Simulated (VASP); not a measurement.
# SnGeP6 (P312) in VASP: single point with PBE

Aim: the single point of SnGeP6 with PBE.

Program: VASP 6.6.1. These are calculated values, not measurements. Logs are shortened: lines on timing, memory, paths and dates and some standing lists are left out, and cuts for length are marked.

## Step 1: The cell of the first run

Symmetry: P312, No. 149, trigonal system. The conventional cell has a = 5.574 Å, b = 5.574 Å, c = 6.550 Å, α = 90.00°, β = 90.00°, γ = 120.00°. Within 3.8 Å of Sn (site symmetry 32) lie 6 P at 2.90 Å. Ge (site symmetry 32) has 12 P at 2.63 to 3.34 Å within 3.5 Å. Within 3.0 Å of P (site symmetry 1) lie 4 P at 2.21 to 2.92 Å and 1 Ge at 2.63 Å and 1 Sn at 2.90 Å.

The cell was generated, and may not be a known phase.

## Step 2: Single point, PBE

INCAR reads:

```
ALGO = Normal ; EDIFF = 1E-6
ENCUT = 500 ; GGA = PE
GGA_COMPAT = False ; ISIF = 2
ISMEAR = 0 ; LASPH = True
LCHARG = False ; LREAL = False
LWAVE = False ; NBANDS = 39
NELM = 120 ; PREC = Accurate
SIGMA = 0.2
```

KPOINTS reads:

```
k-points
0
Gamma
  3 3 3
```

POSCAR reads:

```
SnGeP6
1.0
    5.5742560491      0.0000000000      0.0000000000
   -2.7871280245      4.8274473457      0.0000000000
    0.0000000000      0.0000000000      6.5495603497
Sn Ge P
1 1 6
Direct
    0.0000000000      0.0000000000      0.5000000000
    0.3333333333      0.6666666667      0.0000000000
   -0.1203166002      0.6245454497      0.1585541993
   -0.1203166002      0.2551379501      0.8414458007
    0.3754545503      1.1203166002      0.8414458007
    0.3754545503      0.2551379501      0.1585541993
    0.7448620499      1.1203166002      0.1585541993
    0.7448620499      0.6245454497      0.8414458007
```

Potentials or basis: VASP PAW PBE potentials, release 64 (Sn_d, Ge_d, P).

Command:

```
cat potpaw_PBE.64/Sn_d/POTCAR potpaw_PBE.64/Ge_d/POTCAR potpaw_PBE.64/P/POTCAR > POTCAR
mpirun -np 1 vasp_std > vasp.out
```

OUTCAR:

```text
EDIFF = 1E-6
   ENCUT = 500
   GGA = PE
   ISIF = 2
   ISMEAR = 0
   LASPH = True
   LREAL = False
   NELM = 120
   PREC = Accurate

 ion  position               nearest neighbor table
   1  0.000  0.000  0.500-   4 2.90   3 2.90   7 2.90   8 2.90   5 2.90   6 2.90
   2  0.333  0.667  0.000-   5 2.63   3 2.63   7 2.63   4 2.63   6 2.63   8 2.63
   3  0.880  0.625  0.159-   8 2.21   7 2.52   6 2.52   2 2.63   1 2.90   4 2.92
   4  0.880  0.255  0.841-   7 2.21   8 2.52   5 2.52   2 2.63   1 2.90   3 2.92
   5  0.375  0.120  0.841-   6 2.21   8 2.52   4 2.52   2 2.63   1 2.90   7 2.92
   6  0.375  0.255  0.159-   5 2.21   7 2.52   3 2.52   2 2.63   1 2.90   8 2.92
   7  0.745  0.120  0.159-   4 2.21   3 2.52   6 2.52   2 2.63   1 2.90   5 2.92
   8  0.745  0.625  0.841-   3 2.21   4 2.52   5 2.52   2 2.63   1 2.90   6 2.92

  LATTYP: Found a hexagonal cell.
 ALAT       =     5.5742560491
 C/A-ratio  =     1.1749658236

  Lattice vectors:

 A1 = (   5.5742560491,   0.0000000000,   0.0000000000)
 A2 = (  -2.7871280245,   4.8274473457,   0.0000000000)
 A3 = (   0.0000000000,   0.0000000000,   6.5495603497)

Analysis of symmetry for initial positions (statically):
=====================================================================
 Subroutine PRICEL returns:
 Original cell was already a primitive cell.

 Routine SETGRP: Setting up the symmetry group for a
 hexagonal supercell.

 Subroutine GETGRP returns: Found  6 space group operations
 (whereof  6 operations were pure point group operations)
 out of a pool of 24 trial point group operations.

The static configuration has the point symmetry D_3 .

Analysis of symmetry for dynamics (positions and initial velocities):
=====================================================================
 Subroutine PRICEL returns:
 Original cell was already a primitive cell.

 Routine SETGRP: Setting up the symmetry group for a
 hexagonal supercell.

 Subroutine GETGRP returns: Found  6 space group operations
 (whereof  6 operations were pure point group operations)
 out of a pool of 24 trial point group operations.

The dynamic configuration has the point symmetry D_3 .

 Subroutine INISYM returns: Found  6 space group operations
 (whereof  6 operations are pure point group operations),
 and found     1 'primitive' translations

----------------------------------------------------------------------------------------

                                     Primitive cell

  volume of cell :     176.2449

  direct lattice vectors                    reciprocal lattice vectors
     5.574256049  0.000000000  0.000000000     0.179396137  0.103574408  0.000000000
    -2.787128024  4.827447346  0.000000000     0.000000000  0.207148816  0.000000000
     0.000000000  0.000000000  6.549560350     0.000000000  0.000000000  0.152682004

  length of vectors
     5.574256049  5.574256049  6.549560350     0.207148816  0.207148816  0.152682004

  position of ions in fractional coordinates (direct lattice)
     0.000000000  0.000000000  0.500000000
     0.333333333  0.666666667  0.000000000
     0.879683400  0.624545450  0.158554199
     0.879683400  0.255137950  0.841445801
     0.375454550  0.120316600  0.841445801
     0.375454550  0.255137950  0.158554199
     0.744862050  0.120316600  0.158554199
     0.744862050  0.624545450  0.841445801

  ion indices of the primitive-cell ions
   primitive index   ion index
                 1           1
                 2           2
                 3           3
                 4           4
                 5           5
                 6           6
                 7           7
                 8           8

----------------------------------------------------------------------------------------

 KPOINTS: k-points

Automatic generation of k-mesh.
 Grid dimensions read from file:
 generate k-points for:    3    3    3

 Generating k-lattice:

  Cartesian coordinates                     Fractional coordinates (reciprocal lattice)
     0.059798712  0.034524803  0.000000000     0.333333333 -0.000000000  0.000000000
     0.000000000  0.069049605  0.000000000     0.000000000  0.333333333  0.000000000
     0.000000000  0.000000000  0.050894001     0.000000000  0.000000000  0.333333333

  Length of vectors
     0.069049605  0.069049605  0.050894001

  Shift w.r.t. Gamma in fractional coordinates (k-lattice)
     0.000000000  0.000000000  0.000000000

 Subroutine IBZKPT returns following result:
 ===========================================

 Found      7 irreducible k-points:

 Following reciprocal coordinates:
            Coordinates               Weight
  0.000000  0.000000  0.000000      1.000000
  0.333333  0.000000  0.000000      6.000000
  0.333333  0.333333  0.000000      2.000000
  0.000000  0.000000  0.333333      2.000000
  0.333333  0.000000  0.333333     12.000000
  0.333333  0.333333  0.333333      2.000000
 -0.333333 -0.333333  0.333333      2.000000
   k-points           NKPTS =      7   k-points in BZ     NKDIM =      7   number of bands    NBANDS=     39
   number of dos      NEDOS =    301   number of ions     NIONS =      8
   total plane-waves  NPLWV =  84672
   dimension x,y,z NGX =    42 NGY =   42 NGZ =   48
   dimension x,y,z NGXF=    84 NGYF=   84 NGZF=   96
   ions per type =               1   1   6
   NGX,Y,Z   is equivalent  to a cutoff of  12.53, 12.53, 12.18 a.u.
   NGXF,Y,Z  is equivalent  to a cutoff of  25.05, 25.05, 24.37 a.u.
 SYSTEM =  unknown system
   PREC   = accura    normal or accurate (medium, high low for compatibility)
   ISTART =      0    job   : 0-new  1-cont  2-samecut
   ICHARG =      2    charge: 1-file 2-atom 10-const
   ISPIN  =      1    spin polarized calculation?
   LNONCOLLINEAR =      F non collinear calculations
   LSORBIT =      F    spin-orbit coupling
   LASPH  =      T    aspherical Exc in radial PAW
   ENCUT  =  500.0 eV  36.75 Ry    6.06 a.u.  10.16 10.16 11.94*2*pi/ulx,y,z
   NELM   =    120;   NELMIN=  2; NELMDL= -5     # of ELM steps
   EDIFF  = 0.1E-05   stopping-criterion for ELM
   LREAL  =      F    real-space projection
   EDIFFG = 0.1E-04   stopping-criterion for IOM
   NSW    =      0    number of steps for IOM
   IBRION =     -1    ionic relax: 0-MD 1-quasi-New 2-CG
   NFREE  =      0    steps in history (QN), initial steepest desc. (CG)
   ISIF   =      2    stress and relaxation
   ISYM   =      2    0-nonsym 1-usesym 2-fastsym
   POTIM  = 0.5000    time-step for ionic-motion
   TEBEG  =    0.0;   TEEND  =   0.0 temperature during run
   PSTRESS=    0.0 pullay stress
   NELECT =      58.0000    total number of electrons
   NUPDOWN=      -1.0000    fix difference up-down
   EMIN   =  10.00;   EMAX   =-10.00  energy-range for DOS
   EFERMI =   0.00;   METHOD = LEGACY
   ISMEAR =     0;   SIGMA  =   0.20  broadening in eV -4-tet -1-fermi 0-gaus
   EFERMI_NEDOS =   21; number of points for ismear=-14 and -15
   IALGO  =     38    algorithm
   IMIX   =      4    mixing-type and parameters
     AMIX     =   0.40;   BMIX     =  1.00
     AMIX_MAG =   1.60;   BMIX_MAG =  1.00
  volume/ion in A,a.u.               =      22.03       148.67
  Fermi-wavevector in a.u.,A,eV,Ry     =   1.130261  2.135883 17.381296  1.277489
  Thomas-Fermi vector in A             =   2.266957
   LORBIT       =      0    0 simple, 1 ext, 2 COOP (PROOUT), +10 PAW based schemes
   GGA     = PE    functional components
   LHFCALC =     F    Hartree Fock is set to
   AEXX    =    0.0000 exact exchange contribution
   IVDW    =     0    specifies the selected vdW correction
   LEPSILON=     F    determine dielectric tensor
   LRPA    =     F    only Hartree local field effects (RPA)
 non-spin polarized calculation
 Gauss-broadening in eV      SIGMA  =   0.20
  energy-cutoff  :      500.00
  volume of cell :      176.24
 maximum number of plane-waves:      4488
 NGX is ok and might be reduce to    42
   NGX = 21   NGY = 21   NGZ = 23

 number of electron      57.9999999 magnetization

 Free energy of the ion-electron system (eV)
  ---------------------------------------------------
  ext. energy  EPLUGINS =         0.00000000
  ---------------------------------------------------
  free energy    TOTEN  =       -38.21068329 eV

  energy without entropy =      -38.18878113  energy(sigma->0) =      -38.19973221

 E-fermi :   5.7246     XC(G=0):  -9.4057

 val. band max:        5.4946655247   @ k =   0.3333   0.3333   0.3333
 cond. band min:       5.7711092339   @ k =  -0.3333  -0.3333   0.3333
 fundamental gap:      0.2764437092
 Fermi energy:         5.7245834243

 k-point     1 :       0.0000    0.0000    0.0000
  band No.  band energies     occupation
      1     -18.8883      2.00000
      2     -18.8761      2.00000
      3     -18.8761      2.00000
      4     -18.8372      2.00000
      5     -18.8372      2.00000
      6     -15.9104      2.00000
[... 31 lines left out ...]
     38       9.6740      0.00000
     39      10.5550      0.00000

 k-point     2 :       0.3333    0.0000    0.0000
  band No.  band energies     occupation
      1     -18.8880      2.00000
      2     -18.8762      2.00000
      3     -18.8762      2.00000
      4     -18.8372      2.00000
      5     -18.8368      2.00000
      6     -15.9104      2.00000
[... 31 lines left out ...]
     38       9.6577      0.00000
     39      10.0316      0.00000

 k-point     3 :       0.3333    0.3333    0.0000
  band No.  band energies     occupation
      1     -18.8879      2.00000
      2     -18.8763      2.00000
      3     -18.8762      2.00000
      4     -18.8370      2.00000
      5     -18.8367      2.00000
      6     -15.9102      2.00000
[... 31 lines left out ...]
     38       9.5273      0.00000
     39       9.5355      0.00000

 k-point     4 :       0.0000    0.0000    0.3333
  band No.  band energies     occupation
      1     -18.8883      2.00000
      2     -18.8761      2.00000
      3     -18.8761      2.00000
      4     -18.8372      2.00000
      5     -18.8372      2.00000
      6     -15.9104      2.00000
[... 31 lines left out ...]
     38       9.4529      0.00000
     39       9.4699      0.00000

 k-point     5 :       0.3333    0.0000    0.3333
  band No.  band energies     occupation
      1     -18.8880      2.00000
      2     -18.8762      2.00000
      3     -18.8762      2.00000
      4     -18.8372      2.00000
      5     -18.8368      2.00000
      6     -15.9104      2.00000
[... 31 lines left out ...]
     38       9.6005      0.00000
     39      10.1452      0.00000

 k-point     6 :       0.3333    0.3333    0.3333
  band No.  band energies     occupation
      1     -18.8879      2.00000
      2     -18.8763      2.00000
      3     -18.8762      2.00000
      4     -18.8370      2.00000
      5     -18.8367      2.00000
      6     -15.9102      2.00000
[... 31 lines left out ...]
     38       9.6900      0.00000
     39       9.7496      0.00000

 k-point     7 :      -0.3333   -0.3333    0.3333
  band No.  band energies     occupation
      1     -18.8879      2.00000
      2     -18.8763      2.00000
      3     -18.8762      2.00000
      4     -18.8370      2.00000
      5     -18.8367      2.00000
      6     -15.9103      2.00000
[... 31 lines left out ...]
     38       9.1636      0.00000
     39      10.0622      0.00000

------------------------ aborting loop because EDIFF is reached ----------------------------------------

  FORCE on cell =-STRESS in cart. coord.  units (eV):
  Direction    XX          YY          ZZ          XY          YZ          ZX
  --------------------------------------------------------------------------------------
  -------------------------------------------------------------------------------------
  Total       -0.1845794     -0.1845794      0.3618326     -0.0000000      0.0000000      0.0000000
  in kB       -1.6779432     -1.6779432      3.2892860     -0.0000000      0.0000000      0.0000000
  external PRESSURE =      -0.0222002 kB  Pullay stress =       0.0000000 kB

 VOLUME and BASIS-vectors are now :
 -----------------------------------------------------------------------------
  energy-cutoff  :      500.00
  volume of cell :      176.24
      direct lattice vectors                 reciprocal lattice vectors
     5.574256049  0.000000000  0.000000000     0.179396137  0.103574408  0.000000000
    -2.787128024  4.827447346  0.000000000     0.000000000  0.207148816  0.000000000
     0.000000000  0.000000000  6.549560350     0.000000000  0.000000000  0.152682004

 POSITION                                       TOTAL-FORCE (eV/Angst)
 -----------------------------------------------------------------------------------
      0.00000      0.00000      3.27478        -0.000000     -0.000000     -0.000000
     -0.00000      3.21830      0.00000         0.000000     -0.000000     -0.000000
      3.16289      3.01496      1.03846        -0.022909     -0.005825     -0.050849
      4.19248      1.23167      5.51110        -0.016499     -0.016927      0.050849
      1.75754      0.58082      5.51110        -0.006410      0.022753      0.050849
      1.38178      1.23167      1.03846         0.016499     -0.016927     -0.050849
      3.81671      0.58082      1.03846         0.006410      0.022753     -0.050849
      2.41136      3.01496      5.51110         0.022909     -0.005825      0.050849
 -----------------------------------------------------------------------------------
    total drift:                               -0.000000      0.000000     -0.000000

  FREE ENERGIE OF THE ION-ELECTRON SYSTEM (eV)
  ---------------------------------------------------
  free  energy   TOTEN  =       -38.2106832932 eV

  energy  without entropy=      -38.1887811257  energy(sigma->0) =      -38.19973221
```

It took 2.1 min on 1 thread of Intel Xeon 8481C, shared host; peak memory 0.29 GiB.

Results:

```
Free energy            : -38.2107 eV
Pressure               : 0.0 GPa
Largest force          : 0.056 eV/Å
Band gap on the k mesh : zero (bands 29 and 30 overlap by 1.35 eV)
```

Forces on the atoms (eV/Å):
```
Sn   0.000  0.000  0.000
Ge   0.000  0.000  0.000
P   -0.023 -0.006 -0.051
P   -0.016 -0.017  0.051
P   -0.006  0.023  0.051
P    0.016 -0.017 -0.051
P    0.006  0.023 -0.051
P    0.023 -0.006  0.051
```

Stress tensor (GPa, compression positive):
```
-0.17  0.00  0.00
 0.00 -0.17  0.00
 0.00  0.00  0.33
```

Levels at points of the mesh, in eV from the Fermi level:
```
           k point  band 27  band 28  band 29  band 30  band 31  band 32
(0.00, 0.00, 0.00)    -1.98    -1.40     1.06     1.06     1.83     2.79
```

Caveat: the k points lie up to 0.43 Å⁻¹ apart, too coarse for converged energies and pressures of a metal; spin-orbit coupling is left out, which moves the levels of the heavy elements.

The gap in the log of VASP goes by the Fermi energy; the results here count the filled bands.